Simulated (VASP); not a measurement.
A run of VASP 6.6.1 is set up as follows.

File INCAR:

```
SYSTEM = Ba2Br
ALGO = Normal
EDIFF = 1E-7
ENCUT = 520
GGA = PE
ISIF = 2
ISMEAR = 0
LASPH = .TRUE.
LCHARG = .TRUE.
LELF = .TRUE.
LREAL = .FALSE.
LVHAR = .TRUE.
LWAVE = .FALSE.
NBANDS = 20
NELM = 100
PREC = Accurate
SIGMA = 0.1
```

The input KPOINTS:

```
k-points
0
G
  10 10 8
  0 0 0
```

File POSCAR:

```
Ba2Br
1.0
    4.7135587721      0.0000000000      0.0000000000
    0.0000000000      4.7135587721      0.0000000000
    0.0000000000      0.0000000000      6.5377751693
Ba Br
2 1
Direct
    0.0000000000      0.0000000000      0.0000000000
    0.5000000000      0.5000000000      0.5000000000
    0.5000000000      0.5000000000      0.0000000000
```

Potentials or basis: VASP PAW PBE potentials, release 64 (Ba_sv, Br).

The run is started by

```console
$ cat potpaw_PBE.64/Ba_sv/POTCAR potpaw_PBE.64/Br/POTCAR > POTCAR
$ mpirun -np 1 vasp_std > vasp.out
```

Problem. What does it give for the pressure?

Solution. 0.2 GPa.

Problem. Predict the band gap on the k mesh.

Solution. Zero (an odd number of electrons rules out a gap without spin polarisation).

Caveat: spin-orbit coupling is left out, which moves the levels of the heavy elements.

The PBE single point behind this (3 atoms in its input) needed 1.7 min of wall time on one MPI rank of Intel Xeon 6975P-C (Granite Rapids). The host was shared, so the time is rough.
